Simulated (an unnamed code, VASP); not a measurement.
Given: the input of a run of VASP 6.6.1 on PbS.

Contents of INCAR:

```
SYSTEM = PbS
  PREC = Accurate
  ENCUT = 600
  EDIFF = 1E-7
  ISMEAR = -1
  SIGMA = 0.05
  LREAL = .FALSE.
  LASPH = .TRUE.
  NELM = 60
  ALGO = Normal
  ISIF = 3
  LWAVE = .FALSE.
  LCHARG = .FALSE.
  GGA = RP
  IBRION = 2
  NSW = 60
  EDIFFG = -0.01
```

The input KPOINTS:

```
Automatic mesh
0
G
  7 7 6
  0 0 0
```

File POSCAR:

```
PbS
1.0
    2.0799526950     -5.9912968650      0.0000000000
    2.0799526950      5.9912968650      0.0000000000
    0.0000000000      0.0000000000      4.2793209400
Pb S
2 2
Direct
    0.1305633500      0.8694366500      0.2500000000
    0.8694366500      0.1305633500      0.7500000000
    0.3547970900      0.6452029100      0.2500000000
    0.6452029100      0.3547970900      0.7500000000
```

Potentials or basis: VASP PAW PBE potentials, release 64 (Pb_d, S).

The run is started by

```bash
$ cat potpaw_PBE.64/Pb_d/POTCAR potpaw_PBE.64/S/POTCAR > POTCAR
$ mpirun -np 1 vasp_std > vasp.out
```

**Question.** Translate it to the unnamed code. Potentials there: unnamed-code PAW.

**Answer.** As run (the cutoff follows the program's own potentials):

input.yaml

```yaml
crystal:
  lattice:
    - [2.079952695, -5.991296865, 0.0]
    - [2.079952695, 5.991296865, 0.0]
    - [0.0, 0.0, 4.27932094]
  atoms:
    - { symbol: Pb, position: [0.13056335, 0.86943665, 0.25] }
    - { symbol: Pb, position: [0.86943665, 0.13056335, 0.75] }
    - { symbol: S, position: [0.35479709, 0.64520291, 0.25] }
    - { symbol: S, position: [0.64520291, 0.35479709, 0.75] }
hamiltonian:
  xc: rpbe
  pseudopotentials: { kind: paw }
kpoints:
  mp_grid: { grid: [7, 7, 6] }
scf:
  occupations: { method: fermi_dirac, width: 0.05 }
output:
  forces: true
  stress: true
relax:
  f_tol: 0.01
  max_steps: 40
  cell: { stress_tol: 0.05 }
```

Potentials or basis: unnamed-code PAW.

The run is started by

```sh
$ dft run input.yaml --threads 2 --pin off --max-ram 5632MiB --backend cpu --events-out ev --progress --plain --runs-dir out
```

Both were run:

|  | VASP | unnamed code | unnamed code less VASP |
| --- | --- | --- | --- |
| relaxed volume (Å³/atom) | 36.35 | 37.88 | +1.536 |
| relaxed cell length with the largest relative difference (Å) | 8.126 | 8.445 | +0.3188 |

VASP's potentials were made for PBE, not for RPBE.

Neither program's run includes spin-orbit coupling. Noted on VASP's run: the volume moved by over 15 %. Noted on the unnamed code's run: the volume moved by over 15 %; odd divisions of the mesh miss points on the zone boundary, where band edges often lie, so the gap on the mesh can be too wide; the plane-wave basis is chosen anew once the cell has moved, so the energies of steps on either side of that aren't comparable.

Cost of the runs:

|  | VASP | unnamed code |
| --- | --- | --- |
| wall time | not given | 232 s |
| run on | 1 core | 2 threads |
| processor | AMD EPYC 9R45 (Zen 5) | AMD EPYC (Zen 3) |
| launch command | `mpirun -np 1 vasp_std > vasp.out` | `dft run input.yaml --threads 2 --pin off --max-ram 5632MiB --backend cpu --events-out ev --progress --plain --runs-dir out` |

Each run was timed once on a shared host, so it is rough. The unnamed code's time covers its whole relaxation, of 18 steps. The unnamed code was a development build.
